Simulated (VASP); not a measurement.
Wanted: the native input for a VASP 6.6.1 run.

```
Task                   : single point
Functional             : PBEsol
Potentials or basis    : VASP PAW PBE potentials, release 64 (Cd, Te)
Cutoff                 : 520 eV
k mesh                 : 6 × 6 × 4
Occupations            : fermi-dirac, width 0.02 eV
Spin                   : no spin polarisation
Dipole correction      : no
Further INCAR settings : ALGO = Normal; EDIFF = 1e-07; NBANDS = 26
```

The structure of CdTe lies in POSCAR:

```
CdTe
1.0
    3.0807640450     -3.1099354550      0.0001465900
    3.0498179550      3.0792825450     -0.0307995000
   -0.0304532600     -0.0304532600      6.0906520000
Cd Te
2 2
Direct
    0.2770300000      0.7229700000      0.7500000000
    0.7229700000      0.2770300000      0.2500000000
    0.7661370000      0.2338630000      0.7500000000
    0.2338630000      0.7661370000      0.2500000000
```

The input as run:

INCAR

```
  PREC = Accurate
  ENCUT = 520
  EDIFF = 1E-7
  ISMEAR = -1
  SIGMA = 0.02
  LREAL = F
  LASPH = T
  NELM = 80
  ALGO = Normal
  ISIF = 2
  LWAVE = F
  LCHARG = F
  GGA = PS
  NBANDS = 26
```

KPOINTS

```
Automatic mesh
0
Gamma
  6 6 4
```

Potentials or basis: VASP PAW PBE potentials, release 64 (Cd, Te).

Command:

```bash
$ cat potpaw_PBE.64/Cd/POTCAR potpaw_PBE.64/Te/POTCAR > POTCAR
$ mpirun -np 1 vasp_std > vasp.out
```

Results of the run:

* Pressure: -3.0 GPa
* Largest force: 0.037 eV/Å
* Band gap on the k mesh: zero (band 18 reaches 3.71 eV, above the bottom of band 19 at 2.33 eV)

Caveat: the PAW data sets were made with another functional, which shifts forces and pressure a little; spin-orbit coupling is left out, which moves the levels of the heavy elements.

Run time: 2.4 min on 1 thread of Intel Xeon 6975P-C, on a shared host, peak memory 0.36 GiB.
